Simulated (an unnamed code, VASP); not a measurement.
## One calculation of LiH, two programs

```
CELL_PARAMETERS angstrom
1.17824 0.68025 8.44367
-1.17824 0.68025 8.44367
0.00000 -1.36051 8.44367
ATOMIC_POSITIONS crystal
Li 0.00000 0.00000 0.00000
Li 0.50000 0.50000 0.50000
Li 0.91437 0.91437 0.91437
Li 0.08563 0.08563 0.08563
H 0.79253 0.79253 0.79253
H 0.20747 0.20747 0.20747
H 0.62417 0.62417 0.62417
H 0.37583 0.37583 0.37583
```

Alike in both runs: task relaxation of cell and atoms; functional PBE; k mesh 12 × 12 × 12; occupations gaussian, width 0.1 eV; no spin polarisation.

```csv
,VASP,unnamed code
version,VASP 6.6.1,unnamed code
potentials or method,"VASP PAW PBE potentials, release 64 (Li_sv, H)","scalar-relativistic, plane waves, PAW"
plane-wave cutoff (eV),600,420
valence electrons in the cell,16,16
```

|  | VASP | unnamed code | unnamed code less VASP |
| --- | --- | --- | --- |
| gap on the k mesh at the Fermi level, each at its own relaxed structure (eV) | 3.61 | 3.62 | +0.009 |
| relaxed volume (Å³/atom) | 7.84 | 8.10 | +0.259 |
| relaxed length of the cell vector where the two differ most in proportion (Å) | 9.597 | 9.655 | +0.0571 |

Noted on VASP's run: the cutoff is under 1.25 times that of the potentials, so the pressure is a little rough; the volume moved by over 15 %.

Run times:

|  | VASP | unnamed code |
| --- | --- | --- |
| wall time | not given | 80 s |
| run on | 1 core | 1 thread |
| processor | Intel Xeon 6975P-C (Granite Rapids) | Arm Neoverse V1 |
| launch command | `mpirun -np 1 vasp_std > vasp.out` | `dft run input.yaml --threads 1 --pin off --max-ram 2560MiB --backend cpu --events-out ev --progress --plain --runs-dir out` |

Each run was timed once on a shared host, so it is rough. The unnamed code's time covers its whole relaxation, of 9 steps. The unnamed code was a development build.
